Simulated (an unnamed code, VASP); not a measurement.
## Zr2BiN2: VASP beside the unnamed code

File INCAR:

```
  PREC = Accurate
  ENCUT = 1330
  EDIFF = 1E-6
  ISMEAR = 0
  SIGMA = 0.1
  LREAL = F
  LASPH = T
  NELM = 200
  ALGO = Normal
  ISIF = 2
  LWAVE = F
  LCHARG = T
  ISPIN = 2
  MAGMOM = 1 1 0 0 0
  LORBIT = 11
  LMAXMIX = 4
  GGA = PE
  LELF = T
  LVHAR = T
  NBANDS = 36
  GGA_COMPAT = F
```

The input KPOINTS:

```
regular mesh
0
Gamma
  4 4 4
```

Contents of POSCAR:

```
Zr2BiN2
1.0
    4.4039022782      0.0000000000      0.0000000000
    0.0000000000      4.4039022782      0.0000000000
    0.0000000000      0.0000000000      4.5274626539
Zr Bi N
2 1 2
Direct
    0.5000000000      0.0000000000      0.5000000000
    0.0000000000      0.5000000000      0.5000000000
    0.0000000000      0.0000000000      0.0000000000
    0.5000000000      0.5000000000      0.6569760399
    0.5000000000      0.5000000000      0.3430239601
```

Input for the unnamed code:

```yaml
crystal:
  lattice:
    - [4.4039022782, 0.0, 0.0]
    - [0.0, 4.4039022782, 0.0]
    - [0.0, 0.0, 4.5274626539]
  atoms:
    - { symbol: Zr, position: [0.5, 0.0, 0.5], spin: 1.0 }
    - { symbol: Zr, position: [0.0, 0.5, 0.5], spin: 1.0 }
    - { symbol: Bi, position: [0.0, 0.0, 0.0] }
    - { symbol: "N", position: [0.5, 0.5, 0.6569760399] }
    - { symbol: "N", position: [0.5, 0.5, 0.3430239601] }
basis:
  ecutwfc: 420
kpoints:
  mp_grid: { grid: [4, 4, 4] }
hamiltonian:
  xc: pbe
scf:
  occupations: { method: gaussian, width: 0.1 }
  lower_state_search: "off"
output:
  forces: true
  stress: true
  eigenvalues: true
  populations: true
magnetization:
  spin_polarized: true
```

Change from the starting cell: species swapped into the CeMg2Si2 type (P4/mmm, No. 123).

Alike in both runs: task single point; functional PBE; k mesh 4 × 4 × 4; occupations gaussian, width 0.1 eV; collinear spin.

```csv
,VASP,unnamed code
version,VASP 6.6.1,unnamed code
potentials or method,"VASP PAW PBE potentials, release 64 (Zr_sv, Bi_d, N_h)","scalar-relativistic, plane waves, PAW"
plane-wave cutoff (eV),1330,420
valence electrons in the cell,49,49
```

```csv
,VASP,unnamed code,unnamed code less VASP
gap on the k mesh at the Fermi level (eV),none,none,-
pressure (GPa),0.2,0.1,-0.12
"traceless stress, the component that is largest in VASP (GPa)",-0.34,-0.31,+0.031
rms of the force components (eV/Å),0.021,0.006,-0.0146
net moment per atom (μB),0.00,0.00,0.000
```

Atom by atom the forces differ by 0.015 eV/Å (rms over components). A gap of «none» marks a metal or a gap that the smearing closes. With one functional, cell and mesh, what is left measures potentials, basis and numerics. The unnamed code's warnings: seeded moment not kept.

Neither program's run includes spin-orbit coupling.

How long it took:

- unnamed code: 6.9 s of wall time on 1 thread of an Intel Xeon Platinum 8488C (Sapphire Rapids), started by `dft run input.yaml --threads 1 --pin off --max-ram 2560MiB --backend cpu --events-out ev --progress --plain --runs-dir out`.

Each run was timed once on a shared host, so it is rough. A time includes anything else that the run computed. The unnamed code was a development build.
